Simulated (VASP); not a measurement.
# Zr4GaB7 (a cell with a defect) in VASP: single point with PBE

Aim: the single point of Zr4GaB7 (a cell with a defect) with PBE.

Everything below comes from runs of VASP 6.6.1. Logs are shortened: lines on timing, memory, paths and dates and some standing lists are left out, and cuts for length are marked.

### Step 1. The cell of the first run

The cell holds a defect, 12 atoms: a = 6.340 Å, b = 6.340 Å, c = 3.533 Å, α = 90.00°, β = 90.00°, γ = 120.00°.

### Step 2. Single point, PBE

INCAR

```
ALGO = Normal
EDIFF = 1E-6
ENCUT = 420
GGA = PE
GGA_COMPAT = False
ISIF = 2
ISMEAR = 0
LASPH = True
LCHARG = False
LREAL = False
LWAVE = False
NBANDS = 53
NELM = 120
PREC = Accurate
SIGMA = 0.1
```

KPOINTS

```
k-points
0
Gamma
  3 3 4
```

POSCAR

```
Zr4GaB7
1.0
    6.3400000000      0.0000000000      0.0000000000
   -3.1700000000      5.4906010600      0.0000000000
    0.0000000000      0.0000000000      3.5330000000
Zr B Ga
4 7 1
Direct
    0.0000000000      0.0000000000      0.0000000000
    0.0000000000      0.5000000000      0.0000000000
    0.5000000000      0.0000000000      0.0000000000
    0.5000000000      0.5000000000      0.0000000000
    0.1666666667      0.3333333333      0.5000000000
    0.1666666667      0.8333333333      0.5000000000
    0.3333333333      0.6666666667      0.5000000000
    0.6666666667      0.3333333333      0.5000000000
    0.8333333333      0.1666666667      0.5000000000
    0.6666666667      0.8333333333      0.5000000000
    0.8333333333      0.6666666667      0.5000000000
    0.3333333333      0.1666666667      0.5000000000
```

Potentials or basis: VASP PAW PBE potentials, release 64 (Zr_sv, B, Ga_d).

The run is started by

```bash
$ cat potpaw_PBE.64/Zr_sv/POTCAR potpaw_PBE.64/B/POTCAR potpaw_PBE.64/Ga_d/POTCAR > POTCAR
$ mpirun -np 1 vasp_std > vasp.out
```

OUTCAR:

```text
EDIFF = 1E-6
   ENCUT = 420
   GGA = PE
   ISIF = 2
   ISMEAR = 0
   LASPH = True
   LREAL = False
   NELM = 120
   PREC = Accurate

 ion  position               nearest neighbor table
   1  0.000  0.000  0.000-  10 2.54  12 2.54  10 2.54  12 2.54   5 2.54  11 2.54  11 2.54   5 2.54
                             9 2.54   6 2.54   9 2.54   6 2.54   3 3.17   3 3.17   4 3.17   2 3.17
   2  0.000  0.500  0.000-   7 2.54   8 2.54   7 2.54   8 2.54   6 2.54   6 2.54   9 2.54   9 2.54
                            11 2.54   5 2.54   5 2.54  11 2.54   4 3.17   4 3.17   1 3.17   1 3.17
   3  0.500  0.000  0.000-   6 2.54   9 2.54   6 2.54   9 2.54   8 2.54   7 2.54   8 2.54   7 2.54
                            10 2.54  12 2.54  10 2.54  12 2.54   1 3.17   1 3.17   4 3.17   4 3.17
   4  0.500  0.500  0.000-   5 2.54  11 2.54   5 2.54  11 2.54  10 2.54  10 2.54  12 2.54  12 2.54
                             8 2.54   7 2.54   8 2.54   7 2.54   2 3.17   2 3.17   3 3.17   3 3.17
   5  0.167  0.333  0.500-  12 1.83   9 1.83   7 1.83   4 2.54   4 2.54   1 2.54   1 2.54   2 2.54
                             2 2.54
   6  0.167  0.833  0.500-   7 1.83  11 1.83  12 1.83   3 2.54   3 2.54   2 2.54   2 2.54   1 2.54
                             1 2.54
   7  0.333  0.667  0.500-   6 1.83  10 1.83   5 1.83   2 2.54   2 2.54   3 2.54   3 2.54   4 2.54
                             4 2.54
   8  0.667  0.333  0.500-   9 1.83  12 1.83  11 1.83   2 2.54   2 2.54   3 2.54   3 2.54   4 2.54
                             4 2.54
   9  0.833  0.167  0.500-   8 1.83   5 1.83  10 1.83   3 2.54   3 2.54   2 2.54   2 2.54   1 2.54
                             1 2.54
  10  0.667  0.833  0.500-  11 1.83   7 1.83   9 1.83   1 2.54   1 2.54   4 2.54   4 2.54   3 2.54
                             3 2.54
  11  0.833  0.667  0.500-  10 1.83   6 1.83   8 1.83   4 2.54   4 2.54   1 2.54   1 2.54   2 2.54
                             2 2.54
  12  0.333  0.167  0.500-   5 1.83   8 1.83   6 1.83   1 2.54   1 2.54   4 2.54   4 2.54   3 2.54
                             3 2.54

  LATTYP: Found a hexagonal cell.
 ALAT       =     6.3400000000
 C/A-ratio  =     0.5572555205

  Lattice vectors:

 A1 = (   6.3400000000,   0.0000000000,   0.0000000000)
 A2 = (  -3.1700000000,   5.4906010600,   0.0000000000)
 A3 = (   0.0000000000,   0.0000000000,   3.5330000000)

Analysis of symmetry for initial positions (statically):
=====================================================================
 Subroutine PRICEL returns:
 Original cell was already a primitive cell.

 Routine SETGRP: Setting up the symmetry group for a
 hexagonal supercell.

 Subroutine GETGRP returns: Found 12 space group operations
 (whereof  4 operations were pure point group operations)
 out of a pool of 24 trial point group operations.

The static configuration has the point symmetry C_2v.
 The point group associated with its full space group is D_3h.
[... 136 lines left out ...]
   IMIX   =      4    mixing-type and parameters
     AMIX     =   0.40;   BMIX     =  1.00
     AMIX_MAG =   1.60;   BMIX_MAG =  1.00
  volume/ion in A,a.u.               =      10.25        69.16
  Fermi-wavevector in a.u.,A,eV,Ry     =   1.430195  2.702676 27.830133  2.045457
  Thomas-Fermi vector in A             =   2.550066
   LORBIT       =      0    0 simple, 1 ext, 2 COOP (PROOUT), +10 PAW based schemes
   GGA     = PE    functional components
   LHFCALC =     F    Hartree Fock is set to
   AEXX    =    0.0000 exact exchange contribution
   IVDW    =     0    specifies the selected vdW correction
   LEPSILON=     F    determine dielectric tensor
   LRPA    =     F    only Hartree local field effects (RPA)
 non-spin polarized calculation
 Gauss-broadening in eV      SIGMA  =   0.10
  energy-cutoff  :      420.00
  volume of cell :      122.99
 maximum number of plane-waves:      2424
 NGX is ok and might be reduce to    42

 number of electron      81.9999993 magnetization

 Free energy of the ion-electron system (eV)
  ---------------------------------------------------
  ext. energy  EPLUGINS =         0.00000000
  ---------------------------------------------------
  free energy    TOTEN  =       -91.26793827 eV

  energy without entropy =      -91.25828977  energy(sigma->0) =      -91.26311402

 E-fermi :  10.8274     XC(G=0): -12.7385

 val. band max:       10.6039120344   @ k =   0.3333  -0.0000   0.0000
 cond. band min:      10.8276683399   @ k =   0.3333  -0.0000   0.0000
 fundamental gap:      0.2237563054
 Fermi energy:        10.8273708817

 k-point     1 :       0.0000    0.0000    0.0000
  band No.  band energies     occupation
      1     -37.4229      2.00000
      2     -37.3219      2.00000
      3     -37.2784      2.00000
      4     -37.2784      2.00000
      5     -16.0850      2.00000
      6     -15.9885      2.00000
[... 493 lines left out ...]
     52      15.4719      0.00000
     53      15.6838      0.00000

------------------------ aborting loop because EDIFF is reached ----------------------------------------

  FORCE on cell =-STRESS in cart. coord.  units (eV):
  Direction    XX          YY          ZZ          XY          YZ          ZX
  --------------------------------------------------------------------------------------
  -------------------------------------------------------------------------------------
  Total       23.6753661     23.6753661     12.5564285     -0.0000000      0.0000000      0.0000000
  in kB      308.4284990    308.4284990    163.5776353     -0.0000000      0.0000000      0.0000000
  external PRESSURE =     260.1448778 kB  Pullay stress =       0.0000000 kB

 VOLUME and BASIS-vectors are now :
 -----------------------------------------------------------------------------
  energy-cutoff  :      420.00
  volume of cell :      122.99
      direct lattice vectors                 reciprocal lattice vectors
     6.340000000  0.000000000  0.000000000     0.157728707  0.091064711  0.000000000
    -3.170000000  5.490601060  0.000000000     0.000000000  0.182129422  0.000000000
     0.000000000  0.000000000  3.533000000     0.000000000  0.000000000  0.283045570

 POSITION                                       TOTAL-FORCE (eV/Angst)
 -----------------------------------------------------------------------------------
      0.00000      0.00000      0.00000        -2.437411     -1.407240      0.000000
     -1.58500      2.74530      0.00000         0.000000     -0.000000      0.000000
      3.17000      0.00000      0.00000         2.437411     -1.407240     -0.000000
      1.58500      2.74530      0.00000         0.000000      2.814480      0.000000
      0.00000      1.83020      1.76650        -4.269526      2.465012     -0.000000
     -1.58500      4.57550      1.76650         0.000000     -4.930024      0.000000
     -0.00000      3.66040      1.76650        -0.082715     -0.047756      0.000000
      3.17000      1.83020      1.76650         4.269526      2.465012      0.000000
      4.75500      0.91510      1.76650         0.000000      0.095511     -0.000000
      1.58500      4.57550      1.76650         0.000000     -0.000000      0.000000
      3.17000      3.66040      1.76650         0.082715     -0.047756      0.000000
      1.58500      0.91510      1.76650         0.000000     -0.000000      0.000000
 -----------------------------------------------------------------------------------
    total drift:                               -0.000009      0.000006      0.000000

  FREE ENERGIE OF THE ION-ELECTRON SYSTEM (eV)
  ---------------------------------------------------
  free  energy   TOTEN  =       -91.2679382672 eV

  energy  without entropy=      -91.2582897698  energy(sigma->0) =      -91.26311402
```

stdout:

```text
POSCAR found type information on POSCAR ZrB Ga
 POSCAR found :  3 types and      12 ions
 scaLAPACK will be used
 LDA part: xc-table for (Slater+PW92), standard interpolation
 POSCAR, INCAR and KPOINTS ok, starting setup
 FFT: planning ... GRIDC
 FFT: planning ... GRID_SOFT
 FFT: planning ... GRID
 WAVECAR not read
 entering main loop
```

Run time: 1.7 min. Hardware: 1 thread of AMD EPYC, shared host; peak memory 0.18 GiB.

Results:

```yaml
Free_energy: -91.2679 eV
Pressure: 26.0 GPa
Largest_force: 4.930 eV/Å
Band_gap_on_the_k_mesh: zero (bands 41 and 42 overlap by 0.70 eV)
```

Forces in eV/Å, atoms in the order of the input:
```
Zr  -2.437 -1.407  0.000
Zr   0.000  0.000  0.000
Zr   2.437 -1.407  0.000
Zr   0.000  2.814  0.000
B   -4.270  2.465  0.000
B    0.000 -4.930  0.000
B   -0.083 -0.048  0.000
B    4.270  2.465  0.000
B    0.000  0.096  0.000
B    0.000  0.000  0.000
B    0.083 -0.048  0.000
Ga   0.000  0.000  0.000
```

Caveat: the k points lie up to 0.44 Å⁻¹ apart, too coarse for converged energies and pressures of a metal.

The gap in the log of VASP goes by the Fermi energy; the results here count the filled bands.